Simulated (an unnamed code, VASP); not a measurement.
# Two plane-wave programs on PdI

Contents of INCAR:

```
SYSTEM = PdI
PREC     = Accurate       ! precision mode
ENCUT    = 500            ! plane-wave cutoff, eV
EDIFF    = 1E-7           ! SCF threshold, eV
ISMEAR   = 0              ! smearing method
SIGMA    = 0.1            ! smearing width, eV
LREAL    = .False.        ! projectors in reciprocal space
LASPH    = .True.         ! aspherical terms in the spheres
NELM     = 120            ! most SCF steps
ALGO     = Normal         ! electronic algorithm
ISIF     = 3              ! what is computed and relaxed
LWAVE    = .False.        ! write WAVECAR
LCHARG   = .False.        ! write CHGCAR
GGA      = PE             ! functional
IBRION   = 2              ! ionic algorithm
NSW      = 90             ! ionic steps
EDIFFG   = -0.04          ! ionic threshold
GGA_COMPAT= .False.      
NELMIN   = 4
```

Contents of KPOINTS:

```
Automatic mesh
0
Gamma
  6 6 4
  0 0 0
```

The input POSCAR:

```
PdI
1.0
    3.5651757486      0.0000000000      0.0000000000
    0.0000000000      3.5651757486      0.0000000000
    0.0000000000      0.0000000000      4.6729267848
Pd I
1 1
Direct
    0.5000000000      0.5000000000      0.5000000000
    0.0000000000      0.0000000000      0.0000000000
```

Input for the unnamed code:

```yaml
crystal:
  lattice:
    - [3.5651757486, 0.0, 0.0]
    - [0.0, 3.5651757486, 0.0]
    - [0.0, 0.0, 4.6729267848]
  atoms:
    - { symbol: Pd, position: [0.5, 0.5, 0.5] }
    - { symbol: I, position: [0.0, 0.0, 0.0] }
basis:
  ecutwfc: 420
kpoints:
  mp_grid: { grid: [6, 6, 4] }
hamiltonian:
  xc: pbe
scf:
  occupations: { method: gaussian, width: 0.1 }
  lower_state_search: "off"
output:
  forces: true
  stress: true
  eigenvalues: true
relax:
  adjacent_minimum: "off"
  f_tol: 0.04
  max_steps: 70
  cell: { stress_tol: 0.4 }
```

Alike in both runs: task relaxation of cell and atoms; functional PBE; k mesh 6 × 6 × 4; occupations gaussian, width 0.1 eV; no spin polarisation.

```csv
,VASP,unnamed code
version,VASP 6.6.1,unnamed code
potentials or method,"VASP PAW PBE potentials, release 64 (Pd, I), cutoff 500 eV","scalar-relativistic, plane waves, PAW"
valence electrons in the cell,17,35
```

|  | VASP | unnamed code | unnamed code less VASP |
| --- | --- | --- | --- |
| gap on the k mesh at the Fermi level, each at its own relaxed structure (eV) | none | none | - |
| relaxed volume (Å³/atom) | 22.63 | 22.80 | +0.169 |
| relaxed cell length with the largest relative difference (Å) | 3.143 | 3.548 | +0.4050 |

A gap of «none» marks a metal or a gap that the smearing closes. One of these differences is far larger than is usual between the two programs; its cause wasn't traced. VASP's potentials hold 17 valence electrons a cell and the unnamed code's 35, so a difference there can come from the potentials and not from the codes.

Neither program's run includes spin-orbit coupling. Noted on VASP's run: the volume moved by over 15 %.

Cost of the runs:

- unnamed code: 8.5 s of wall time on 1 thread of an Intel Xeon Platinum 8581C (Emerald Rapids), started by `dft run input.yaml --threads 1 --pin off --max-ram 2560MiB --backend cpu --events-out ev --progress --plain --runs-dir out`.

Each run was timed once on a host shared with other jobs, which can slow it. The unnamed code's time covers its whole relaxation, of 7 steps. The unnamed code was a development build. These times show the scale of the cost.
